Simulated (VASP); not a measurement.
A run of VASP 6.6.1:

The input INCAR:

```
SYSTEM = B15As16H
ALGO     = Normal         ! electronic algorithm
EDIFF    = 1E-6           ! SCF threshold, eV
ENCUT    = 420            ! plane-wave cutoff, eV
GGA      = PE             ! functional
GGA_COMPAT= .False.      
ISIF     = 2              ! what is computed and relaxed
ISMEAR   = 0              ! smearing method
LASPH    = .True.         ! aspherical terms in the spheres
LCHARG   = .True.         ! write CHGCAR
LELF     = .True.         ! ELF
LREAL    = Auto         
LVHAR    = .True.       
LWAVE    = .False.        ! write WAVECAR
NBANDS   = 85             ! bands
NELECT   = 128.0        
NELM     = 120            ! most SCF steps
PREC     = Accurate       ! precision mode
SIGMA    = 0.01           ! smearing width, eV
```

File KPOINTS:

```
Automatic mesh
0
Gamma
  1 1 1
  0.25 0.25 0.25
```

POSCAR

```
B15As16H
1.0
   -4.8093418000      4.8093418000     -4.8093418000
    4.8093418000      4.8093418000      4.8093418000
    4.8093418000     -4.8093418000     -4.8093418000
B As H
15 16 1
Direct
    0.0020013947     -0.0000638871      0.7510161587
   -0.0040069772      0.2470842067      0.4983448298
    0.0021539371      0.4997255301      0.2513980660
    0.0028031225      0.7462651101     -0.0023729451
    0.2493766855     -0.0056729881      0.4985852704
    0.2487645516      0.2468054315      0.2452323040
    0.2549692262      0.5002764110      0.0054714212
    0.2553728330      0.7544970496      0.7518717933
    0.5018602631      0.0002699085      0.2515008137
    0.5024399427      0.2531494591      0.0056269567
    0.5023333537      0.7543516128      0.5044865016
    0.7482551017      0.0008195630     -0.0022433357
    0.7564255480      0.2531724947      0.7517160590
    0.7563963780      0.5004102754      0.5044438001
    0.7482850966      0.7461097298      0.2520338107
   -0.0010695922     -0.0030514937     -0.0027578828
    0.0034170351      0.2498481442      0.7531554122
    0.0036421297      0.5020701026      0.5014055970
   -0.0007606542      0.7461966326      0.2485267979
    0.2520422425      0.0015506583      0.7533160197
    0.2315799912      0.2296706622      0.4809313872
    0.2520593066      0.5018472449      0.2527806844
    0.2536208043      0.7503192566      0.0016827063
    0.5040712322      0.0014908794      0.5013352712
    0.5038492441      0.2501078062      0.2528588782
    0.5012093153      0.4992141519     -0.0033650062
    0.5013519016      0.7453832385      0.7506509509
    0.7480332980     -0.0030761387      0.2484524144
    0.7523284319      0.2515086060      0.0015934593
    0.7474490949      0.4992900876      0.7506502051
    0.7521769480      0.7502134987      0.5027786723
    0.4130136688      0.4118551036      0.6614966005
```

Potentials or basis: VASP PAW PBE potentials, release 64 (B, As, H).

Launch:

```bash
$ cat potpaw_PBE.64/B/POTCAR potpaw_PBE.64/As/POTCAR potpaw_PBE.64/H/POTCAR > POTCAR
$ mpirun -np 1 vasp_std > vasp.out
```

Hardware: 1 thread of Intel Xeon 8259CL (shared host).

Q: How long does it take, and how much memory?

A: It took 97 s on 1 thread of Intel Xeon 8259CL, on a shared host, peak memory 0.4 GiB. Counts: scf iterations 14, k points 1.
